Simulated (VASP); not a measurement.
# NdZrS2 (I4_1/amd) in VASP: a series of runs

The runs below take NdZrS2 through single point, with PBE.

Everything below comes from runs of VASP 6.6.1. Logs are shortened: lines on timing, memory, paths and dates and some standing lists are left out, and cuts for length are marked.

### 1 The cell of the first run

Symmetry: I4_1/amd, No. 141, tetragonal system. The conventional cell has a = 5.507 Å, b = 5.507 Å, c = 10.971 Å, α = 90.00°, β = 90.00°, γ = 90.00°. Within 3.6 Å of Nd (site symmetry -4m2) lie 6 S at 2.76 to 2.84 Å. Within 3.5 Å of Zr (site symmetry -4m2) lie 6 S at 2.64 to 2.76 Å. Within 3.5 Å of S (site symmetry 2mm) lie 3 Zr at 2.64 to 2.76 Å and 3 Nd at 2.76 to 2.84 Å.

The cell was generated, and may not be a known phase.

### 2 Single point, PBE

File INCAR:

```
SYSTEM = NdZrS2
  PREC = Accurate
  ENCUT = 500
  EDIFF = 1E-6
  ISMEAR = 0
  SIGMA = 0.2
  LREAL = .False.
  LASPH = .True.
  NELM = 200
  ALGO = Normal
  ISIF = 2
  LWAVE = .False.
  LCHARG = .False.
  GGA = PE
  NBANDS = 45
  GGA_COMPAT = .False.
  LMAXMIX = 6
```

File KPOINTS:

```
Automatic mesh
0
Gamma
  4 4 4
  0 0 0
```

File POSCAR:

```
NdZrS2
1.0
   -2.7537122727      2.7537122727      5.4855042187
    2.7537122727     -2.7537122727      5.4855042187
    2.7537122727      2.7537122727     -5.4855042187
Nd Zr S
2 2 4
Direct
    0.5000000000      0.5000000000      0.0000000000
    0.2500000000      0.7500000000      0.5000000000
    0.0000000000      0.0000000000      0.0000000000
    0.7500000000      0.2500000000      0.5000000000
    0.7593038271      0.7593038271      0.0000000000
    0.2406961729      0.2406961729      0.0000000000
   -0.0093038271      0.4906961729      0.5000000000
    0.5093038271      1.0093038271      0.5000000000
```

Potentials or basis: VASP PAW PBE potentials, release 64 (Nd_3, Zr_sv, S), 4f in core.

Run with:

```sh
$ cat potpaw_PBE.64/Nd_3/POTCAR potpaw_PBE.64/Zr_sv/POTCAR potpaw_PBE.64/S/POTCAR > POTCAR
$ mpirun -np 1 vasp_std > vasp.out
```

OUTCAR:

```text
SYSTEM = NdZrS2
   PREC = Accurate
   ENCUT = 500
   EDIFF = 1E-6
   ISMEAR = 0
   LREAL = .False.
   LASPH = .True.
   NELM = 200
   ISIF = 2
   GGA = PE

 ion  position               nearest neighbor table
   1  0.500  0.500  0.000-   8 2.76   7 2.76   8 2.76   7 2.76   6 2.84   5 2.84
   2  0.250  0.750  0.500-   5 2.76   6 2.76   5 2.76   6 2.76   7 2.84   8 2.84
   3  0.000  0.000  0.000-   5 2.64   6 2.64   8 2.76   7 2.76   8 2.76   7 2.76   4 3.89   4 3.89
                             4 3.89   4 3.89
   4  0.750  0.250  0.500-   7 2.64   8 2.64   5 2.76   6 2.76   5 2.76   6 2.76   3 3.89   3 3.89
                             3 3.89   3 3.89
   5  0.759  0.759  0.000-   3 2.64   2 2.76   4 2.76   4 2.76   2 2.76   1 2.84
   6  0.241  0.241  0.000-   3 2.64   2 2.76   4 2.76   2 2.76   4 2.76   1 2.84
   7  0.991  0.491  0.500-   4 2.64   3 2.76   1 2.76   1 2.76   3 2.76   2 2.84
   8  0.509  0.009  0.500-   4 2.64   3 2.76   1 2.76   1 2.76   3 2.76   2 2.84

  LATTYP: Found a body centered tetragonal cell.
 ALAT       =     5.5074245454
 C/A-ratio  =     1.9920397178

  Lattice vectors:

 A1 = (  -2.7537122727,   2.7537122727,   5.4855042187)
 A2 = (   2.7537122727,  -2.7537122727,   5.4855042187)
 A3 = (   2.7537122727,   2.7537122727,  -5.4855042187)

Analysis of symmetry for initial positions (statically):
=====================================================================
 Subroutine PRICEL returns:
 Original cell was already a primitive cell.

 Routine SETGRP: Setting up the symmetry group for a
 body centered tetragonal supercell.

 Subroutine GETGRP returns: Found 16 space group operations
 (whereof  8 operations were pure point group operations)
 out of a pool of 16 trial point group operations.

The static configuration has the point symmetry D_2d.
 The point group associated with its full space group is D_4h.

Analysis of symmetry for dynamics (positions and initial velocities):
=====================================================================
 Subroutine PRICEL returns:
 Original cell was already a primitive cell.

 Routine SETGRP: Setting up the symmetry group for a
 body centered tetragonal supercell.

 Subroutine GETGRP returns: Found 16 space group operations
 (whereof  8 operations were pure point group operations)
 out of a pool of 16 trial point group operations.

The dynamic configuration has the point symmetry D_2d.
 The point group associated with its full space group is D_4h.

[... 103 lines left out ...]
   NFREE  =      0    steps in history (QN), initial steepest desc. (CG)
   ISIF   =      2    stress and relaxation
   ISYM   =      2    0-nonsym 1-usesym 2-fastsym
   POTIM  = 0.5000    time-step for ionic-motion
   TEBEG  =    0.0;   TEEND  =   0.0 temperature during run
   PSTRESS=    0.0 pullay stress
   NELECT =      70.0000    total number of electrons
   NUPDOWN=      -1.0000    fix difference up-down
   EMIN   =  10.00;   EMAX   =-10.00  energy-range for DOS
   EFERMI =   0.00;   METHOD = LEGACY
   ISMEAR =     0;   SIGMA  =   0.20  broadening in eV -4-tet -1-fermi 0-gaus
   EFERMI_NEDOS =   21; number of points for ismear=-14 and -15
   IALGO  =     38    algorithm
   IMIX   =      4    mixing-type and parameters
     AMIX     =   0.40;   BMIX     =  1.00
     AMIX_MAG =   1.60;   BMIX_MAG =  1.00
  volume/ion in A,a.u.               =      20.80       140.35
  Fermi-wavevector in a.u.,A,eV,Ry     =   1.226694  2.318116 20.473754  1.504779
  Thomas-Fermi vector in A             =   2.361685
   LORBIT       =      0    0 simple, 1 ext, 2 COOP (PROOUT), +10 PAW based schemes
   GGA     = PE    functional components
   LHFCALC =     F    Hartree Fock is set to
   AEXX    =    0.0000 exact exchange contribution
   IVDW    =     0    specifies the selected vdW correction
   LEPSILON=     F    determine dielectric tensor
   LRPA    =     F    only Hartree local field effects (RPA)
 non-spin polarized calculation
 Gauss-broadening in eV      SIGMA  =   0.20
  energy-cutoff  :      500.00
  volume of cell :      166.38
 maximum number of plane-waves:      4238
 NGX is ok and might be reduce to    50
   NGX = 25   NGY = 25   NGZ = 25

 number of electron      70.0000004 magnetization

 Free energy of the ion-electron system (eV)
  ---------------------------------------------------
  ext. energy  EPLUGINS =         0.00000000
  ---------------------------------------------------
  free energy    TOTEN  =       -56.02591547 eV

  energy without entropy =      -55.91875512  energy(sigma->0) =      -55.97233530

 E-fermi :   8.1885     XC(G=0): -10.7696

 val. band max:        8.1768761485   @ k =   0.2500   0.0000  -0.0000
 cond. band min:       8.2452239335   @ k =  -0.2500   0.2500   0.2500
 fundamental gap:      0.0683477850
 Fermi energy:         8.1884809034

 k-point     1 :       0.0000    0.0000    0.0000
  band No.  band energies     occupation
      1     -42.0478      2.00000
      2     -42.0392      2.00000
      3     -30.2609      2.00000
      4     -30.2115      2.00000
      5     -20.1685      2.00000
      6     -20.1057      2.00000
[... 613 lines left out ...]
     44       9.8434      0.00000
     45      10.1697      0.00000

------------------------ aborting loop because EDIFF is reached ----------------------------------------

  FORCE on cell =-STRESS in cart. coord.  units (eV):
  Direction    XX          YY          ZZ          XY          YZ          ZX
  --------------------------------------------------------------------------------------
  -------------------------------------------------------------------------------------
  Total        0.0366318      0.0366318     -0.0795197      0.0000000      0.0000000      0.0000000
  in kB        0.3527406      0.3527406     -0.7657230      0.0000000      0.0000000      0.0000000
  external PRESSURE =      -0.0200806 kB  Pullay stress =       0.0000000 kB

 VOLUME and BASIS-vectors are now :
 -----------------------------------------------------------------------------
  energy-cutoff  :      500.00
  volume of cell :      166.38
      direct lattice vectors                 reciprocal lattice vectors
    -2.753712273  2.753712273  5.485504219     0.000000000  0.181573073  0.091149324
     2.753712273 -2.753712273  5.485504219     0.181573073  0.000000000  0.091149324
     2.753712273  2.753712273 -5.485504219     0.181573073  0.181573073  0.000000000

 POSITION                                       TOTAL-FORCE (eV/Angst)
 -----------------------------------------------------------------------------------
      0.00000      0.00000      5.48550        -0.000000     -0.000000     -0.000000
      2.75371     -0.00000      2.74275        -0.000000     -0.000000     -0.000000
      0.00000      0.00000      0.00000        -0.000000     -0.000000     -0.000000
     -0.00000      2.75371      2.74275        -0.000000     -0.000000     -0.000000
      0.00000      0.00000      8.33033         0.000000      0.000000     -0.008192
      0.00000      0.00000      2.64068        -0.000000     -0.000000      0.008192
      0.00000      2.75371      5.38343        -0.000000     -0.000000      0.008192
      0.00000      2.75371      0.10207         0.000000      0.000000     -0.008192
 -----------------------------------------------------------------------------------
    total drift:                               -0.000000     -0.000000     -0.000000

  FREE ENERGIE OF THE ION-ELECTRON SYSTEM (eV)
  ---------------------------------------------------
  free  energy   TOTEN  =       -56.0259154727 eV

  energy  without entropy=      -55.9187551244  energy(sigma->0) =      -55.97233530
```

OSZICAR:

```text
N       E                     dE             d eps       ncg     rms          rms(c)
DAV:   1     0.602379221602E+03    0.60238E+03   -0.33888E+04  1170   0.144E+03
DAV:   2    -0.101743401709E+02   -0.61255E+03   -0.59755E+03  1392   0.374E+02
DAV:   3    -0.574045491353E+02   -0.47230E+02   -0.46834E+02  1687   0.907E+01
DAV:   4    -0.603494652150E+02   -0.29449E+01   -0.29353E+01  1804   0.199E+01
DAV:   5    -0.604818576891E+02   -0.13239E+00   -0.13231E+00  1605   0.361E+00    0.206E+01
DAV:   6    -0.561186314802E+02    0.43632E+01   -0.26059E+01  1444   0.139E+01    0.106E+01
DAV:   7    -0.560657815271E+02    0.52850E-01   -0.28617E+00  1679   0.558E+00    0.687E+00
DAV:   8    -0.560274916375E+02    0.38290E-01   -0.32333E-01  1740   0.240E+00    0.739E-01
DAV:   9    -0.560254060196E+02    0.20856E-02   -0.28450E-02  1647   0.701E-01    0.364E-01
DAV:  10    -0.560257780479E+02   -0.37203E-03   -0.18512E-03  1828   0.193E-01    0.195E-01
DAV:  11    -0.560258779145E+02   -0.99867E-04   -0.15000E-04  1511   0.636E-02    0.707E-02
DAV:  12    -0.560259174230E+02   -0.39509E-04   -0.46802E-05  1692   0.409E-02    0.292E-02
DAV:  13    -0.560259159191E+02    0.15040E-05   -0.16589E-06  1164   0.674E-03    0.149E-02
DAV:  14    -0.560259154727E+02    0.44631E-06   -0.61826E-07   900   0.398E-03
   1 F= -.56025915E+02 E0= -.55972335E+02  d E =-.107160E+00
```

stdout:

```text
POSCAR found type information on POSCAR NdZrS
 POSCAR found :  3 types and       8 ions
 scaLAPACK will be used
 LDA part: xc-table for (Slater+PW92), standard interpolation
 POSCAR, INCAR and KPOINTS ok, starting setup
 FFT: planning ... GRIDC
 FFT: planning ... GRID_SOFT
 FFT: planning ... GRID
 WAVECAR not read
 entering main loop
```

Wall time 94 s (1 thread of Intel Xeon 6975P-C (Granite Rapids), shared host); peak memory 0.38 GiB.

What came out:

| Item | Value |
| --- | --- |
| Free energy | -56.0259 eV |
| Pressure | 0.0 GPa |
| Largest force | 0.008 eV/Å |
| Band gap on the k mesh | zero (bands 35 and 36 overlap by 2.62 eV) |

Forces on the atoms (eV/Å):
```
Nd   0.000  0.000  0.000
Nd   0.000  0.000  0.000
Zr   0.000  0.000  0.000
Zr   0.000  0.000  0.000
S    0.000  0.000 -0.008
S    0.000  0.000  0.008
S    0.000  0.000  0.008
S    0.000  0.000 -0.008
```

Stress tensor (GPa, compression positive):
```
 0.04  0.00  0.00
 0.00  0.04  0.00
 0.00  0.00 -0.08
```

Levels at points of the mesh, in eV from the Fermi level:
```
           k point  band 32  band 33  band 34  band 35  band 36  band 37  band 38  band 39  band 40  band 41
(0.00, 0.00, 0.00)    -3.41    -2.81    -0.83    -0.83    -0.81    -0.16    -0.07     0.28     0.28     0.47
(0.50, 0.00, 0.00)    -4.19    -1.05    -0.97     0.11     0.25     0.46     0.51     0.83     1.11     1.34
(0.50, 0.50, 0.00)    -4.88     0.51     0.51     0.58     0.58     1.19     1.19     1.53     1.53     2.14
(0.50, 0.50, 0.50)    -3.73    -2.61    -2.61    -1.98    -1.98     0.26     0.26     0.87     0.87     1.22
```

Caveat: spin-orbit coupling is left out, which moves the levels of the heavy elements; the 4f electrons are frozen in the core, so they carry no moment and show no levels; the run has no spin polarisation. Spin polarisation is off, so any magnetic state and its effect on volume and gap are missing.

### 3 Single point, PBE

File INCAR:

```
SYSTEM = NdZrS2
PREC = Accurate
ENCUT = 500
EDIFF = 1E-6
ISMEAR = 0
SIGMA = 0.1
LREAL = .False.
LASPH = .True.
NELM = 200
ALGO = Normal
ISIF = 2
LWAVE = .False.
LCHARG = .True.
GGA = PE
LELF = .True.
LVHAR = .True.
NBANDS = 45
GGA_COMPAT = .False.
LMAXMIX = 6
```

File KPOINTS:

```
regular mesh
0
Gamma
  4 4 4
  0 0 0
```

POSCAR: that of step 2 with these lines changed.

```diff
@@ -14,3 +14,3 @@
     0.2406961729      0.2406961729      0.0000000000
-   -0.0093038271      0.4906961729      0.5000000000
-    0.5093038271      1.0093038271      0.5000000000
+    0.9906961729      0.4906961729      0.5000000000
+    0.5093038271      0.0093038271      0.5000000000
```

Potentials or basis: VASP PAW PBE potentials, release 64 (Nd_3, Zr_sv, S), 4f in core.

Run with:

```sh
$ cat potpaw_PBE.64/Nd_3/POTCAR potpaw_PBE.64/Zr_sv/POTCAR potpaw_PBE.64/S/POTCAR > POTCAR
$ mpirun -np 1 vasp_std > vasp.out
```

Run time: 90 s. Hardware: 1 thread of Intel Xeon 6975P-C (Granite Rapids), shared host; peak memory 0.38 GiB.

The run converged. Its results:

- Free energy: -55.9859 eV
- Pressure: -0.1 GPa
- Largest force: 0.032 eV/Å
- Band gap on the k mesh: zero (bands 35 and 36 overlap by 2.62 eV)

Forces on the atoms (eV/Å):
```
Nd   0.000  0.000  0.000
Nd   0.000  0.000  0.000
Zr   0.000  0.000  0.000
Zr   0.000  0.000  0.000
S    0.000  0.000 -0.032
S    0.000  0.000  0.032
S    0.000  0.000  0.032
S    0.000  0.000 -0.032
```

Stress tensor (GPa, compression positive):
```
-0.11  0.00  0.00
 0.00 -0.11  0.00
 0.00  0.00 -0.01
```

Levels at points of the mesh, in eV from the Fermi level:
| k point | band 33 | band 34 | band 35 | band 36 | band 37 | band 38 | band 39 | band 40 |
| --- | --- | --- | --- | --- | --- | --- | --- | --- |
| (0.00, 0.00, 0.00) | -2.83 | -0.86 | -0.86 | -0.84 | -0.18 | -0.10 | 0.25 | 0.25 |
| (0.50, 0.00, 0.00) | -1.08 | -0.99 | 0.08 | 0.22 | 0.43 | 0.48 | 0.80 | 1.08 |
| (0.50, 0.50, 0.00) | 0.48 | 0.48 | 0.55 | 0.55 | 1.17 | 1.17 | 1.51 | 1.51 |
| (0.50, 0.50, 0.50) | -2.63 | -2.63 | -2.01 | -2.01 | 0.24 | 0.24 | 0.84 | 0.84 |

Caveat: spin-orbit coupling is left out, which moves the levels of the heavy elements; the 4f electrons are frozen in the core, so they carry no moment and show no levels; the run has no spin polarisation. With open d or f shells a metallic result of PBE can be an artefact of self-interaction; +U or a hybrid may open a gap.

The gap in the log of VASP goes by the Fermi energy; the results here count the filled bands.